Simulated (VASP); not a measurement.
Write the native input for VASP 6.6.1 that does the following.

```
Task                   : relaxation of cell and atoms
Functional             : PBE
Potentials or basis    : VASP PAW PBE potentials, release 64 (Be, Se)
Cutoff                 : 600 eV
k mesh                 : 10 × 10 × 4
Occupations            : gaussian, width 0.1 eV
Spin                   : no spin polarisation
Dipole correction      : no
Further INCAR settings : ALGO = Normal; EDIFF = 1e-07; IBRION = 2; EDIFFG = -0.01; NSW = 100; ISIF = 3
```

The structure of Be3Se4 lies in POSCAR:

```
Be3Se4
1.0
    3.5609491262      0.0000000000      0.0000000000
    0.0000000000      3.5609491262      0.0000000000
    0.0000000000      0.0000000000     10.7749497642
Be Se
3 4
Direct
    0.0000000000      0.0000000000      0.0000000000
    0.5000000000      0.5000000000      0.2477284883
    0.5000000000      0.5000000000      0.7522715117
    0.5000000000      0.0000000000      0.8785327774
    0.0000000000      0.5000000000      0.1214672226
    0.5000000000      0.0000000000      0.3656745504
    0.0000000000      0.5000000000      0.6343254496
```

One way to write it, as run:

INCAR

```
SYSTEM = Be3Se4
PREC = Accurate ; ENCUT = 600
EDIFF = 1E-7 ; ISMEAR = 0
SIGMA = 0.1 ; LREAL = .False.
LASPH = .True. ; NELM = 60
ALGO = Normal ; ISIF = 3
LWAVE = .False. ; LCHARG = .False.
GGA = PE ; IBRION = 2
NSW = 100 ; EDIFFG = -0.01
```

KPOINTS

```
Automatic mesh
0
Gamma
  10 10 4
  0 0 0
```

Potentials or basis: VASP PAW PBE potentials, release 64 (Be, Se).

Command:

```bash
$ cat potpaw_PBE.64/Be/POTCAR potpaw_PBE.64/Se/POTCAR > POTCAR
$ mpirun -np 1 vasp_std > vasp.out
```

Results of the run:

| Item | Value |
| --- | --- |
| Relaxed volume | 20.08 Å³/atom |
| Relaxed cell | a = 3.561 Å, b = 3.561 Å, c = 11.086 Å, α = 90.00°, β = 90.00°, γ = 90.00° |
| Space group after relaxing (to 0.1 Å) | P-4m2 (No. 115) |
| Energy gained by relaxing | 0.4 meV/atom |
| Ionic steps | 19 |
| Pressure after relaxing | 0.0 GPa |
| Largest force after relaxing | 0.010 eV/Å |
| Band gap on the k mesh | zero (bands 15 and 16 overlap by 2.19 eV) |

Caveat: this functional lacks dispersion, which binds layers or chains, so the pressure and a relaxed spacing across them are unreliable.

Run time: 14 min on 1 thread of Intel(R) Xeon(R) 6975P-C (Granite Rapids), on a shared host, peak memory 0.39 GiB.
